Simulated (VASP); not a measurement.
Set up this calculation in VASP 6.6.1, as the native input.

| Quantity | Value |
| --- | --- |
| Task | single point |
| Functional | PBE |
| Dispersion | D3(BJ) |
| Potentials or basis | VASP PAW PBE potentials, release 64 (Zn, O) |
| Cutoff | 520 eV |
| k mesh | 12 × 12 × 1 |
| Occupations | gaussian, width 0.1 eV |
| Spin | collinear spin, ferromagnetic start |
| Starting moments | [0.23, 0.23, 0.94, 0.89, 0.95, 0.89] μB |
| Dipole correction | yes |
| Further INCAR settings | ALGO = Normal; EDIFF = 1e-06; NBANDS = 37 |

The structure of ZnO2 lies in POSCAR:

```
ZnO2
1.0
    3.1019662679     -0.0000000031      0.0000000000
   -1.5509831313      2.6863815913      0.0000000000
    0.0000000000      0.0000000000     37.4092230400
Zn O
2 4
Direct
    0.6666666667      0.3333333333      0.2280638276
    0.0000000000      0.0000000000      0.3332040664
    0.0000000000      0.0000000000      0.2535167351
    0.3333333333      0.6666666667      0.2031210383
    0.3333333333      0.6666666667      0.3080326341
    0.6666666667      0.3333333333      0.3581383748
```

The input as run:

INCAR

```
SYSTEM = ZnO2
  ALGO = Normal
  DIPOL = 0.5 0.5 0.281
  EDIFF = 1E-6
  ENCUT = 520
  GGA = PE
  IDIPOL = 3
  ISIF = 2
  ISMEAR = 0
  ISPIN = 2
  IVDW = 12
  LASPH = .True.
  LCHARG = .True.
  LDIPOL = .True.
  LELF = .True.
  LORBIT = 11
  LREAL = .False.
  LVACPOTAV = .True.
  LVHAR = .True.
  LWAVE = .False.
  MAGMOM = 0.23 0.23 0.94 0.89 0.95 0.89
  NBANDS = 37
  NELM = 150
  PREC = Accurate
  SIGMA = 0.1
```

KPOINTS

```
k-points
0
Gamma
  12 12 1
  0 0 0
```

Potentials or basis: VASP PAW PBE potentials, release 64 (Zn, O).

The run is started by

```console
$ cat potpaw_PBE.64/Zn/POTCAR potpaw_PBE.64/O/POTCAR > POTCAR
$ mpirun -np 1 vasp_std > vasp.out
```

It gave:

```json
{"Largest force": "0.084 eV/Å", "Band gap on the k mesh": "zero (filled and empty bands overlap)", "Net moment": "4.00 μB per cell", "Site moments": "Zn +0.17; O +0.80, +0.76, +0.81 (each value once) μB", "Valence electrons inside the program's atomic spheres": "Zn 10.79, 10.80; O 4.84", "Dispersion energy per atom": "-0.128 eV", "Work function of the upper face": "7.54 eV", "Work function of the lower face": "7.54 eV"}
```

It took 18 min on 1 thread of Intel Xeon 8481C (shared host), peak memory 0.71 GiB.
